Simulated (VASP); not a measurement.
# W in VASP: further runs, part 2 of 3

VASP 6.6.1.

## (3) Electric field gradients, PBE

File INCAR:

```
PREC = Accurate ; ENCUT = 520
EDIFF = 1E-8 ; ISMEAR = -1
SIGMA = 0.05 ; LREAL = False
LASPH = True ; NELM = 60
ALGO = Normal ; ISIF = 2
LWAVE = False ; LCHARG = False
GGA = PE ; LEFG = True
NBANDS = 13
```

File KPOINTS:

```
regular mesh
0
Gamma
  8 8 8
```

File POSCAR:

```
W
1.0
    0.0000000000      2.0182384195      2.0182384195
    2.0182384195      0.0000000000      2.0182384195
    2.0182384195      2.0182384195      0.0000000000
W
1
Direct
    0.0000000000      0.0000000000      0.0000000000
```

Potentials or basis: VASP PAW PBE potentials, release 64 (W_sv).

Started as:

```
> cat potpaw_PBE.64/W_sv/POTCAR > POTCAR
> mpirun -np 1 vasp_std > vasp.out
```

OUTCAR:

```text
PREC = Accurate
   ENCUT = 520
   EDIFF = 1E-8
   ISMEAR = -1
   LREAL = False
   LASPH = True
   NELM = 60
   ISIF = 2
   GGA = PE

 ion  position               nearest neighbor table
   1  0.000  0.000  0.000-

  LATTYP: Found a face centered cubic cell.
 ALAT       =     4.0364768390

  Lattice vectors:

 A1 = (   0.0000000000,   2.0182384195,   2.0182384195)
 A2 = (   2.0182384195,   0.0000000000,   2.0182384195)
[... 590 lines left out ...]
    total drift:                               -0.000000      0.000000      0.000000

  FREE ENERGIE OF THE ION-ELECTRON SYSTEM (eV)
  ---------------------------------------------------
  free  energy   TOTEN  =       -12.4889957006 eV

  energy  without entropy=      -12.4761879230  energy(sigma->0) =      -12.48259181

 Electric field gradients (V/A^2)
---------------------------------------------------------------------
 ion       V_xx      V_yy      V_zz      V_xy      V_xz      V_yz
---------------------------------------------------------------------
   1       0.000    -0.000     0.000    -0.000    -0.000    -0.000
---------------------------------------------------------------------

 Electric field gradients after diagonalization (V/A^2)
 (convention: |V_zz| > |V_xx| > |V_yy|)
----------------------------------------------------------------------
 ion       V_xx      V_yy      V_zz     asymmetry (V_yy - V_xx)/ V_zz
----------------------------------------------------------------------
   1       0.000     0.000    -0.000       0.000
----------------------------------------------------------------------

           NMR quadrupolar parameters

 Cq : quadrupolar parameter    Cq=e*Q*V_zz/h
 eta: asymmetry parameters     (V_yy - V_xx)/ V_zz
 Q  : nuclear electric quadrupole moment in mb (millibarn)
----------------------------------------------------------------------
 ion       Cq(MHz)       eta       Q (mb)
----------------------------------------------------------------------
   1      -0.000       0.000       1.000
----------------------------------------------------------------------
```

OSZICAR:

```text
N       E                     dE             d eps       ncg     rms          rms(c)
DAV:   1     0.868391458089E+02    0.86839E+02   -0.76796E+03   754   0.124E+03
DAV:   2    -0.115146759193E+02   -0.98354E+02   -0.95098E+02   849   0.320E+02
DAV:   3    -0.131033986782E+02   -0.15887E+01   -0.15810E+01   834   0.396E+01
DAV:   4    -0.131104827413E+02   -0.70841E-02   -0.70840E-02   844   0.290E+00
DAV:   5    -0.131105508225E+02   -0.68081E-04   -0.68081E-04   819   0.262E-01    0.190E+01
DAV:   6    -0.126220777588E+02    0.48847E+00   -0.42440E-01   809   0.856E+00    0.738E+00
DAV:   7    -0.124938023992E+02    0.12828E+00   -0.21201E-01   849   0.575E+00    0.622E-01
DAV:   8    -0.124889947959E+02    0.48076E-02   -0.36184E-03   764   0.757E-01    0.965E-02
DAV:   9    -0.124889967227E+02   -0.19268E-05   -0.69625E-05   912   0.938E-02    0.532E-02
DAV:  10    -0.124889949338E+02    0.17889E-05   -0.80697E-06   824   0.385E-02    0.139E-02
DAV:  11    -0.124889958863E+02   -0.95252E-06   -0.15420E-07   779   0.418E-03    0.531E-04
DAV:  12    -0.124889957095E+02    0.17684E-06   -0.90846E-09   650   0.108E-03    0.233E-04
DAV:  13    -0.124889957006E+02    0.88305E-08   -0.48132E-10   417   0.308E-04
   1 F= -.12488996E+02 E0= -.12482592E+02  d E =-.128078E-01
```

Run time: 7.9 s. Hardware: 1 thread of Intel Xeon 8259CL, shared host; peak memory 0.14 GiB.

What came out:

| Property | Result |
| --- | --- |
| Free energy | -12.4890 eV |
| Pressure | 1.1 GPa |
| Band gap on the k mesh | zero (bands 7 and 8 overlap by 3.60 eV) |
| Largest electric field gradient by atom | zero within the noise of the run |

Caveat: spin-orbit coupling is left out, which moves the levels of the heavy elements.

## (4) Electric field gradients, PBE

File INCAR:

```
PREC = Accurate ; ENCUT = 520
EDIFF = 1E-8 ; ISMEAR = -1
SIGMA = 0.05 ; LREAL = F
LASPH = T ; NELM = 60
ALGO = Normal ; ISIF = 2
LWAVE = F ; LCHARG = F
GGA = PE ; LEFG = T
NBANDS = 13
```

File KPOINTS:

```
Automatic mesh
0
Gamma
  12 12 12
```

POSCAR is that of step 3.

Potentials or basis: VASP PAW PBE potentials, release 64 (W_sv).

Started as:

```
> cat potpaw_PBE.64/W_sv/POTCAR > POTCAR
> mpirun -np 1 vasp_std > vasp.out
```

OUTCAR:

```text
PREC = Accurate
   ENCUT = 520
   EDIFF = 1E-8
   ISMEAR = -1
   LREAL = F
   LASPH = T
   NELM = 60
   ISIF = 2
   GGA = PE

 ion  position               nearest neighbor table
   1  0.000  0.000  0.000-

  LATTYP: Found a face centered cubic cell.
 ALAT       =     4.0364768390

  Lattice vectors:

 A1 = (   0.0000000000,   2.0182384195,   2.0182384195)
 A2 = (   2.0182384195,   0.0000000000,   2.0182384195)
[... 590 lines left out ...]
    total drift:                               -0.000000      0.000000     -0.000000

  FREE ENERGIE OF THE ION-ELECTRON SYSTEM (eV)
  ---------------------------------------------------
  free  energy   TOTEN  =       -12.4763264605 eV

  energy  without entropy=      -12.4640686251  energy(sigma->0) =      -12.47019754

 Electric field gradients (V/A^2)
---------------------------------------------------------------------
 ion       V_xx      V_yy      V_zz      V_xy      V_xz      V_yz
---------------------------------------------------------------------
   1      -0.000    -0.000     0.000    -0.000    -0.000    -0.000
---------------------------------------------------------------------

 Electric field gradients after diagonalization (V/A^2)
 (convention: |V_zz| > |V_xx| > |V_yy|)
----------------------------------------------------------------------
 ion       V_xx      V_yy      V_zz     asymmetry (V_yy - V_xx)/ V_zz
----------------------------------------------------------------------
   1       0.000     0.000    -0.000       0.000
----------------------------------------------------------------------

           NMR quadrupolar parameters

 Cq : quadrupolar parameter    Cq=e*Q*V_zz/h
 eta: asymmetry parameters     (V_yy - V_xx)/ V_zz
 Q  : nuclear electric quadrupole moment in mb (millibarn)
----------------------------------------------------------------------
 ion       Cq(MHz)       eta       Q (mb)
----------------------------------------------------------------------
   1      -0.000       0.000       1.000
----------------------------------------------------------------------
```

Wall time 14 s (1 thread of Intel Xeon 8259CL, shared host); peak memory 0.15 GiB.

Results:

```
Free energy                             : -12.4763 eV
Pressure                                : 0.1 GPa
Band gap on the k mesh                  : zero (bands 7 and 8 overlap by 3.59 eV)
Largest electric field gradient by atom : zero within the noise of the run
```

Levels at points of the mesh, in eV from the Fermi level:
| k point | band 5 | band 6 | band 7 | band 8 | band 9 | band 10 |
| --- | --- | --- | --- | --- | --- | --- |
| (0.00, 0.00, 0.00) | -9.01 | -0.58 | -0.58 | -0.58 | 2.54 | 2.54 |
| (0.50, 0.00, 0.00) | -5.62 | -0.80 | -0.80 | 0.60 | 5.01 | 5.01 |
| (0.50, 0.50, 0.00) | -5.50 | -4.53 | 3.01 | 4.98 | 5.74 | 5.74 |

Caveat: spin-orbit coupling is left out, which moves the levels of the heavy elements.

## (5) Electric field gradients, PBE

File INCAR:

```
SYSTEM = W
  PREC = Accurate
  ENCUT = 520
  EDIFF = 1E-8
  ISMEAR = -1
  SIGMA = 0.05
  LREAL = .FALSE.
  LASPH = .TRUE.
  NELM = 80
  ALGO = Normal
  ISIF = 2
  LWAVE = .FALSE.
  LCHARG = .FALSE.
  GGA = PE
  LEFG = .TRUE.
  NBANDS = 13
```

File KPOINTS:

```
regular mesh
0
G
  22 22 22
  0 0 0
```

POSCAR is that of step 4.

Potentials or basis: VASP PAW PBE potentials, release 64 (W_sv).

Started as:

```
> cat potpaw_PBE.64/W_sv/POTCAR > POTCAR
> mpirun -np 1 vasp_std > vasp.out
```

OUTCAR:

```text
SYSTEM = W
   PREC = Accurate
   ENCUT = 520
   EDIFF = 1E-8
   ISMEAR = -1
   LREAL = .FALSE.
   LASPH = .TRUE.
   NELM = 80
   ISIF = 2
   GGA = PE

 ion  position               nearest neighbor table
   1  0.000  0.000  0.000-

  LATTYP: Found a face centered cubic cell.
 ALAT       =     4.0364768390

  Lattice vectors:

 A1 = (   0.0000000000,   2.0182384195,   2.0182384195)
 A2 = (   2.0182384195,   0.0000000000,   2.0182384195)
 A3 = (   2.0182384195,   2.0182384195,   0.0000000000)

Analysis of symmetry for initial positions (statically):
=====================================================================
 Subroutine PRICEL returns:
 Original cell was already a primitive cell.

 Routine SETGRP: Setting up the symmetry group for a
 face centered cubic supercell.
[... 565 lines left out ...]
  in kB        4.2928860      4.2928860      4.2928860      0.0000000      0.0000000      0.0000000
  external PRESSURE =       4.2928860 kB  Pullay stress =       0.0000000 kB

 VOLUME and BASIS-vectors are now :
 -----------------------------------------------------------------------------
  energy-cutoff  :      520.00
  volume of cell :       16.44
      direct lattice vectors                 reciprocal lattice vectors
     0.000000000  2.018238419  2.018238419    -0.247740800  0.247740800  0.247740800
     2.018238419  0.000000000  2.018238419     0.247740800 -0.247740800  0.247740800
     2.018238419  2.018238419  0.000000000     0.247740800  0.247740800 -0.247740800

 POSITION                                       TOTAL-FORCE (eV/Angst)
 -----------------------------------------------------------------------------------
      0.00000      0.00000      0.00000         0.000000      0.000000      0.000000
 -----------------------------------------------------------------------------------
    total drift:                               -0.000000      0.000000      0.000000

  FREE ENERGIE OF THE ION-ELECTRON SYSTEM (eV)
  ---------------------------------------------------
  free  energy   TOTEN  =       -12.4767392719 eV

  energy  without entropy=      -12.4666217068  energy(sigma->0) =      -12.47168049

 Electric field gradients (V/A^2)
---------------------------------------------------------------------
 ion       V_xx      V_yy      V_zz      V_xy      V_xz      V_yz
---------------------------------------------------------------------
   1      -0.000     0.000    -0.000    -0.000    -0.000    -0.000
---------------------------------------------------------------------

 Electric field gradients after diagonalization (V/A^2)
 (convention: |V_zz| > |V_xx| > |V_yy|)
----------------------------------------------------------------------
 ion       V_xx      V_yy      V_zz     asymmetry (V_yy - V_xx)/ V_zz
----------------------------------------------------------------------
   1       0.000     0.000    -0.000       0.000
----------------------------------------------------------------------

           NMR quadrupolar parameters

 Cq : quadrupolar parameter    Cq=e*Q*V_zz/h
 eta: asymmetry parameters     (V_yy - V_xx)/ V_zz
 Q  : nuclear electric quadrupole moment in mb (millibarn)
----------------------------------------------------------------------
 ion       Cq(MHz)       eta       Q (mb)
----------------------------------------------------------------------
   1      -0.000       0.000       1.000
----------------------------------------------------------------------
```

OSZICAR:

```text
N       E                     dE             d eps       ncg     rms          rms(c)
DAV:   1     0.857260048070E+02    0.85726E+02   -0.75157E+03  8560   0.122E+03
DAV:   2    -0.113593133781E+02   -0.97085E+02   -0.93483E+02  9498   0.317E+02
DAV:   3    -0.130902235261E+02   -0.17309E+01   -0.17193E+01  9393   0.406E+01
DAV:   4    -0.130980261611E+02   -0.78026E-02   -0.78022E-02  9598   0.299E+00
DAV:   5    -0.130980942740E+02   -0.68113E-04   -0.68113E-04  9558   0.266E-01    0.189E+01
DAV:   6    -0.126025606615E+02    0.49553E+00   -0.42755E-01  9073   0.865E+00    0.736E+00
DAV:   7    -0.124808955286E+02    0.12167E+00   -0.20432E-01  9533   0.563E+00    0.550E-01
DAV:   8    -0.124767748680E+02    0.41207E-02   -0.39881E-03  8638   0.818E-01    0.677E-02
DAV:   9    -0.124767395031E+02    0.35365E-04   -0.94635E-05 10142   0.113E-01    0.389E-02
DAV:  10    -0.124767387458E+02    0.75730E-06   -0.11452E-05  9133   0.442E-02    0.478E-03
DAV:  11    -0.124767393962E+02   -0.65041E-06   -0.18698E-07  8958   0.539E-03    0.579E-04
DAV:  12    -0.124767392696E+02    0.12665E-06   -0.54414E-09  7059   0.893E-04    0.461E-05
DAV:  13    -0.124767392719E+02   -0.23199E-08   -0.38385E-10  4719   0.280E-04
   1 F= -.12476739E+02 E0= -.12471680E+02  d E =-.101176E-01
```

stdout:

```text
POSCAR found type information on POSCAR W
 POSCAR found :  1 types and       1 ions
 scaLAPACK will be used
 LDA part: xc-table for (Slater+PW92), standard interpolation
 POSCAR, INCAR and KPOINTS ok, starting setup
 FFT: planning ... GRIDC
 FFT: planning ... GRID_SOFT
 FFT: planning ... GRID
 WAVECAR not read
 entering main loop
ion   1
```

Run time: 85 s. Hardware: 1 thread of Intel Xeon 8259CL, shared host; peak memory 0.19 GiB.

Results:

```
Free energy                             : -12.4767 eV
Pressure                                : 0.4 GPa
Band gap on the k mesh                  : zero (bands 7 and 8 overlap by 3.59 eV)
Largest electric field gradient by atom : zero within the noise of the run
```

Caveat: spin-orbit coupling is left out, which moves the levels of the heavy elements.

(Continued in part 3 of 3.)
